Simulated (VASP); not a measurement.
**Si16HC16 (a cell with a defect): single point with PBE0**

The system is Si16HC16 (a cell with a defect).

```
CELL_PARAMETERS angstrom
-4.37971 4.37971 -4.37971
4.37971 4.37971 4.37971
4.37971 -4.37971 -4.37971
ATOMIC_POSITIONS crystal
Si 0.99583 0.99804 0.74840
Si 0.00231 0.24932 0.50220
Si 0.00736 0.50422 0.25719
Si 0.00116 0.74935 0.00104
Si 0.24851 0.99803 0.49571
Si 0.25234 0.24936 0.24789
Si 0.24714 0.50062 0.99969
Si 0.25386 0.75195 0.75372
Si 0.50246 0.99449 0.25235
Si 0.47916 0.24926 0.97902
Si 0.49981 0.50063 0.74703
Si 0.50115 0.74935 0.50105
Si 0.75248 0.99448 0.00232
Si 0.74800 0.24935 0.75219
Si 0.75732 0.50421 0.50723
Si 0.75121 0.74669 0.25108
C 0.00292 0.99969 0.00037
C 0.99778 0.24934 0.75268
C 0.00592 0.50181 0.50580
C 0.00069 0.74674 0.24853
C 0.24315 0.99685 0.74303
C 0.25280 0.24933 0.49766
C 0.25256 0.49900 0.25002
C 0.25128 0.75196 0.00318
C 0.50050 0.99970 0.50277
C 0.51428 0.24933 0.24583
C 0.49562 0.50174 0.99550
C 0.50329 0.75193 0.75114
C 0.75343 0.99684 0.25330
C 0.74600 0.24933 0.01413
C 0.75014 0.49899 0.75241
C 0.74863 0.74671 0.50055
H 0.66659 0.24965 0.16655
```

```json
{
  "Program": "VASP 6.6.1",
  "Task": "single point",
  "Functional": "PBE0",
  "Potentials or basis": "VASP PAW PBE potentials, release 64 (Si, C, H)",
  "Cutoff": "520 eV",
  "k mesh": "1 × 1 × 1",
  "Occupations": "fermi-dirac, width 0.01 eV",
  "Spin": "no spin polarisation",
  "Dipole correction": "no",
  "Grid for exact exchange (PRECFOCK)": "Fast",
  "Charge": "1",
  "Further INCAR settings": "LREAL = Auto; ALGO = Normal; EDIFF = 1e-06; NBANDS = 86; NELECT = 128.0",
  "Share of exact exchange": "0.25"
}
```

```yaml
Largest_force: 0.078 eV/Å
```

Forces on the atoms (eV/Å):
```
Si  -0.018  0.000 -0.005
Si  -0.003  0.002  0.008
Si   0.003 -0.010  0.007
Si  -0.004  0.002 -0.001
Si   0.001 -0.013 -0.004
Si   0.014 -0.014  0.017
Si   0.000  0.018 -0.006
Si  -0.007 -0.010  0.011
Si  -0.008  0.006  0.005
Si  -0.001  0.005 -0.044
Si   0.012 -0.002 -0.005
Si  -0.004  0.002 -0.001
Si   0.009 -0.004  0.006
Si  -0.012  0.013  0.013
Si  -0.008  0.007  0.008
Si   0.009  0.006  0.009
C    0.017 -0.002  0.005
C   -0.003  0.000 -0.012
C    0.009  0.008  0.033
C    0.033 -0.005  0.006
C    0.015  0.014 -0.050
C    0.000 -0.001 -0.009
C    0.005 -0.014  0.005
C   -0.033  0.004  0.007
C   -0.001  0.012  0.003
C    0.024 -0.022 -0.040
C   -0.015 -0.015 -0.053
C    0.008 -0.034  0.007
C   -0.005 -0.009  0.028
C   -0.025  0.025 -0.035
C   -0.011  0.003  0.004
C   -0.004  0.039  0.006
H    0.001 -0.008  0.078
```

Levels at points of the mesh, in eV from the Fermi level:
```
           k point  band 61  band 62  band 63  band 64  band 65  band 66  band 67  band 68
(0.00, 0.00, 0.00)    -1.49    -0.34    -0.28    -0.26     2.84     2.90     2.99     4.64
```

It took 5.1 min on 1 thread of Intel Xeon 8481C, on a shared host, peak memory 0.47 GiB.

Caveat: the k points lie up to 1.01 Å⁻¹ apart, too coarse for converged energies, forces and pressures; the cell carries a net charge on a neutralising background, which shifts energy and pressure; the cell is charged against a uniform background, so pressure and absolute levels hang on convention; the PAW data sets were made with another functional, which shifts forces and pressure a little.
